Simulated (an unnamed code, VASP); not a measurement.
**Li2Se in VASP and in the unnamed code**

```
CELL_PARAMETERS angstrom
0.00000 3.00250 3.00250
3.00250 0.00000 3.00250
3.00250 3.00250 0.00000
ATOMIC_POSITIONS crystal
Li 0.25000 0.25000 0.25000
Li 0.75000 0.75000 0.75000
Se 0.00000 0.00000 0.00000
```

Alike in both runs: task single point; functional PBE; dispersion D3(BJ); k mesh 8 × 8 × 8; occupations gaussian, width 0.001 eV; no spin polarisation.

|  | VASP | unnamed code |
| --- | --- | --- |
| version | VASP 6.6.1 | unnamed code |
| potentials or method | VASP PAW PBE potentials, release 64 (Li_sv, Se) | scalar-relativistic, plane waves, PAW |
| plane-wave cutoff (eV) | 750 | 420 |
| valence electrons in the cell | 12 | 22 |

The unnamed code gave:

| Item | Value |
| --- | --- |
| gap on the k mesh at the Fermi level (eV) | 2.98 |
| pressure (GPa) | -2.5 |

Q: What did VASP give for the same quantities?

A: gap on the k mesh at the Fermi level (eV): 2.97; pressure (GPa): -2.6.

VASP's potentials hold 12 valence electrons a cell and the unnamed code's 22, so a difference there can come from the potentials and not from the codes.

How long it took:

|  | VASP | unnamed code |
| --- | --- | --- |
| wall time | not given | 0.82 s |
| run on | 1 core | 4 threads |
| processor | AMD EPYC 9R45 (Zen 5) | Arm Neoverse V1 |
| launch command | `mpirun -np 1 vasp_std > vasp.out` | `dft run input.yaml --threads 4 --pin off --max-ram 8192MiB --backend cpu --events-out ev --progress --plain --runs-dir out` |

Each run was timed once on a host shared with other jobs, which can slow it. A time includes anything else that the run computed. The unnamed code was a development build.
